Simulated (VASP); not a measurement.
# Ga2GeSe2 (I4/mmm) in VASP: single point with PBE

Aim: the single point of Ga2GeSe2 with PBE.

All numbers are computed with VASP 6.6.1; they aren't measurements. Logs are shortened: lines on timing, memory, paths and dates and some standing lists are left out, and cuts for length are marked.

## Step 1: The cell of the first run

The structure is tetragonal, space group I4/mmm (No. 139). Conventional cell: a = 5.227 Å, b = 5.227 Å, c = 7.904 Å, α = 90.00°, β = 90.00°, γ = 90.00°. Ga (site symmetry 4mm) has 1 Ga at 2.55 Å and 1 Ge at 2.68 Å and 4 Se at 2.71 Å within 3.4 Å. Ge (site symmetry 4/mmm) has 2 Ga at 2.68 Å and 8 Se at 3.28 Å within 3.5 Å. Within 3.7 Å of Se (site symmetry -4m2) lie 4 Ga at 2.71 Å and 4 Ge at 3.28 Å and 4 Se at 3.70 Å.

The cell was generated, and may not be a known phase.

## Step 2: Single point, PBE

Input file INCAR:

```
PREC = Accurate
ENCUT = 500
EDIFF = 1E-6
ISMEAR = 0
SIGMA = 0.15
LREAL = False
LASPH = True
NELM = 120
ALGO = Normal
ISIF = 2
LWAVE = False
LCHARG = False
GGA = PE
NBANDS = 34
GGA_COMPAT = False
```

Input file KPOINTS:

```
regular mesh
0
Gamma
  3 3 3
```

Input file POSCAR:

```
Ga2GeSe2
1.0
   -2.6136238380      2.6136238380      3.9517625602
    2.6136238380     -2.6136238380      3.9517625602
    2.6136238380      2.6136238380     -3.9517625602
Ga Ge Se
2 1 2
Direct
    0.8387666265      0.8387666265      0.0000000000
    0.1612333735      0.1612333735      0.0000000000
    0.5000000000      0.5000000000      0.0000000000
    0.7500000000      0.2500000000      0.5000000000
    0.2500000000      0.7500000000      0.5000000000
```

Potentials or basis: VASP PAW PBE potentials, release 64 (Ga_d, Ge_d, Se).

On the command line:

```sh
$ cat potpaw_PBE.64/Ga_d/POTCAR potpaw_PBE.64/Ge_d/POTCAR potpaw_PBE.64/Se/POTCAR > POTCAR
$ mpirun -np 1 vasp_std > vasp.out
```

OUTCAR:

```text
PREC = Accurate
   ENCUT = 500
   EDIFF = 1E-6
   ISMEAR = 0
   LREAL = False
   LASPH = True
   NELM = 120
   ISIF = 2
   GGA = PE

 ion  position               nearest neighbor table
   1  0.839  0.839  0.000-   2 2.55   3 2.68   4 2.71   5 2.71   4 2.71   5 2.71
   2  0.161  0.161  0.000-   1 2.55   3 2.68   4 2.71   5 2.71   4 2.71   5 2.71
   3  0.500  0.500  0.000-   1 2.68   2 2.68
   4  0.750  0.250  0.500-   1 2.71   2 2.71   1 2.71   2 2.71
   5  0.250  0.750  0.500-   1 2.71   2 2.71   1 2.71   2 2.71

  LATTYP: Found a body centered tetragonal cell.
 ALAT       =     5.2272476760
 C/A-ratio  =     1.5119859648

  Lattice vectors:

 A1 = (  -2.6136238380,   2.6136238380,   3.9517625602)
 A2 = (   2.6136238380,  -2.6136238380,   3.9517625602)
 A3 = (   2.6136238380,   2.6136238380,  -3.9517625602)

Analysis of symmetry for initial positions (statically):
=====================================================================
 Subroutine PRICEL returns:
 Original cell was already a primitive cell.

 Routine SETGRP: Setting up the symmetry group for a
 body centered tetragonal supercell.

 Subroutine GETGRP returns: Found 16 space group operations
 (whereof 16 operations were pure point group operations)
 out of a pool of 16 trial point group operations.

The static configuration has the point symmetry D_4h.

Analysis of symmetry for dynamics (positions and initial velocities):
=====================================================================
 Subroutine PRICEL returns:
 Original cell was already a primitive cell.

 Routine SETGRP: Setting up the symmetry group for a
 body centered tetragonal supercell.

 Subroutine GETGRP returns: Found 16 space group operations
 (whereof 16 operations were pure point group operations)
 out of a pool of 16 trial point group operations.

The dynamic configuration has the point symmetry D_4h.

 Subroutine INISYM returns: Found 16 space group operations
 (whereof 16 operations are pure point group operations),
 and found     1 'primitive' translations

----------------------------------------------------------------------------------------

                                     Primitive cell

  volume of cell :     107.9784

  direct lattice vectors                    reciprocal lattice vectors
    -2.613623838  2.613623838  3.951762560     0.000000000  0.191305265  0.126525820
     2.613623838 -2.613623838  3.951762560     0.191305265  0.000000000  0.126525820
[... 74 lines left out ...]
   EDIFFG = 0.1E-04   stopping-criterion for IOM
   NSW    =      0    number of steps for IOM
   IBRION =     -1    ionic relax: 0-MD 1-quasi-New 2-CG
   NFREE  =      0    steps in history (QN), initial steepest desc. (CG)
   ISIF   =      2    stress and relaxation
   ISYM   =      2    0-nonsym 1-usesym 2-fastsym
   POTIM  = 0.5000    time-step for ionic-motion
   TEBEG  =    0.0;   TEEND  =   0.0 temperature during run
   PSTRESS=    0.0 pullay stress
   NELECT =      52.0000    total number of electrons
   NUPDOWN=      -1.0000    fix difference up-down
   EMIN   =  10.00;   EMAX   =-10.00  energy-range for DOS
   EFERMI =   0.00;   METHOD = LEGACY
   ISMEAR =     0;   SIGMA  =   0.15  broadening in eV -4-tet -1-fermi 0-gaus
   EFERMI_NEDOS =   21; number of points for ismear=-14 and -15
   IALGO  =     38    algorithm
   IMIX   =      4    mixing-type and parameters
     AMIX     =   0.40;   BMIX     =  1.00
     AMIX_MAG =   1.60;   BMIX_MAG =  1.00
  volume/ion in A,a.u.               =      21.60       145.73
  Fermi-wavevector in a.u.,A,eV,Ry     =   1.283208  2.424911 22.403651  1.646622
  Thomas-Fermi vector in A             =   2.415474
   LORBIT       =      0    0 simple, 1 ext, 2 COOP (PROOUT), +10 PAW based schemes
   GGA     = PE    functional components
   LHFCALC =     F    Hartree Fock is set to
   AEXX    =    0.0000 exact exchange contribution
   IVDW    =     0    specifies the selected vdW correction
   LEPSILON=     F    determine dielectric tensor
   LRPA    =     F    only Hartree local field effects (RPA)
 non-spin polarized calculation
 Gauss-broadening in eV      SIGMA  =   0.15
  energy-cutoff  :      500.00
  volume of cell :      107.98
 maximum number of plane-waves:      2759
   NGX = 19   NGY = 19   NGZ = 19

 number of electron      52.0000012 magnetization

 Free energy of the ion-electron system (eV)
  ---------------------------------------------------
  ext. energy  EPLUGINS =         0.00000000
  ---------------------------------------------------
  free energy    TOTEN  =       -17.56607730 eV

  energy without entropy =      -17.55328636  energy(sigma->0) =      -17.55968183

 E-fermi :   5.0320     XC(G=0): -10.2113

 val. band max:        4.9549111583   @ k =  -0.3333  -0.3333   0.3333
 cond. band min:       5.2063789191   @ k =   0.3333  -0.0000   0.0000
 fundamental gap:      0.2514677608
 Fermi energy:         5.0320309438

 k-point     1 :       0.0000    0.0000    0.0000
  band No.  band energies     occupation
      1     -20.5883      2.00000
      2     -20.5861      2.00000
      3     -20.4838      2.00000
      4     -20.4838      2.00000
      5     -20.4643      2.00000
      6     -10.2268      2.00000
[... 211 lines left out ...]
     33      10.4706      0.00000
     34      11.9479      0.00000

------------------------ aborting loop because EDIFF is reached ----------------------------------------

  FORCE on cell =-STRESS in cart. coord.  units (eV):
  Direction    XX          YY          ZZ          XY          YZ          ZX
  --------------------------------------------------------------------------------------
  -------------------------------------------------------------------------------------
  Total        0.2521840      0.2521840      0.1902352      0.0000000      0.0000000      0.0000000
  in kB        3.7418901      3.7418901      2.8226989      0.0000000      0.0000000      0.0000000
  external PRESSURE =       3.4354930 kB  Pullay stress =       0.0000000 kB

 VOLUME and BASIS-vectors are now :
 -----------------------------------------------------------------------------
  energy-cutoff  :      500.00
  volume of cell :      107.98
      direct lattice vectors                 reciprocal lattice vectors
    -2.613623838  2.613623838  3.951762560     0.000000000  0.191305265  0.126525820
     2.613623838 -2.613623838  3.951762560     0.191305265  0.000000000  0.126525820
     2.613623838  2.613623838 -3.951762560     0.191305265  0.191305265  0.000000000

 POSITION                                       TOTAL-FORCE (eV/Angst)
 -----------------------------------------------------------------------------------
      0.00000      0.00000      6.62921        -0.000000     -0.000000      0.077202
      0.00000      0.00000      1.27431        -0.000000     -0.000000     -0.077202
      0.00000      0.00000      3.95176         0.000000      0.000000     -0.000000
      0.00000      2.61362      1.97588         0.000000      0.000000     -0.000000
      2.61362      0.00000      1.97588         0.000000      0.000000     -0.000000
 -----------------------------------------------------------------------------------
    total drift:                               -0.000000      0.000000     -0.000000

  FREE ENERGIE OF THE ION-ELECTRON SYSTEM (eV)
  ---------------------------------------------------
  free  energy   TOTEN  =       -17.5660773041 eV

  energy  without entropy=      -17.5532863648  energy(sigma->0) =      -17.55968183
```

OSZICAR:

```text
N       E                     dE             d eps       ncg     rms          rms(c)
DAV:   1     0.424824114306E+03    0.42482E+03   -0.24040E+04   456   0.276E+03
DAV:   2     0.590778777586E+02   -0.36575E+03   -0.35380E+03   424   0.637E+02
DAV:   3    -0.136624413465E+02   -0.72740E+02   -0.71233E+02   492   0.178E+02
DAV:   4    -0.177678813870E+02   -0.41054E+01   -0.40752E+01   476   0.465E+01
DAV:   5    -0.178721514834E+02   -0.10427E+00   -0.10408E+00   472   0.791E+00    0.443E+00
DAV:   6    -0.175872119311E+02    0.28494E+00   -0.42594E-01   536   0.784E+00    0.262E+00
DAV:   7    -0.175684642446E+02    0.18748E-01   -0.17514E-01   488   0.228E+00    0.971E-01
DAV:   8    -0.175670577420E+02    0.14065E-02   -0.39570E-02   464   0.174E+00    0.220E-01
DAV:   9    -0.175659654049E+02    0.10923E-02   -0.64018E-03   488   0.815E-01    0.905E-02
DAV:  10    -0.175660843101E+02   -0.11891E-03   -0.11811E-03   454   0.209E-01    0.531E-02
DAV:  11    -0.175660760366E+02    0.82735E-05   -0.12784E-04   576   0.937E-02    0.113E-02
DAV:  12    -0.175660772877E+02   -0.12511E-05   -0.30076E-05   534   0.394E-02    0.593E-03
DAV:  13    -0.175660773041E+02   -0.16426E-07   -0.39034E-06   456   0.145E-02
   1 F= -.17566077E+02 E0= -.17559682E+02  d E =-.127909E-01
```

It took 32 s on 1 thread of Intel Xeon 8481C, shared host; peak memory 0.25 GiB.

Results:

```yaml
Free_energy: -17.5661 eV
Pressure: 0.3 GPa
Largest_force: 0.077 eV/Å
Band_gap_on_the_k_mesh: zero (bands 26 and 27 overlap by 1.13 eV)
```

Forces in eV/Å, atoms in the order of the input:
```
Ga   0.000  0.000  0.077
Ga   0.000  0.000 -0.077
Ge   0.000  0.000  0.000
Se   0.000  0.000  0.000
Se   0.000  0.000  0.000
```

Stress tensor (GPa, compression positive):
```
0.37 0.00 0.00
0.00 0.37 0.00
0.00 0.00 0.28
```

Caveat: the k points lie up to 0.48 Å⁻¹ apart, too coarse for converged energies and pressures of a metal.

The gap in the log of VASP goes by the Fermi energy; the results here count the filled bands.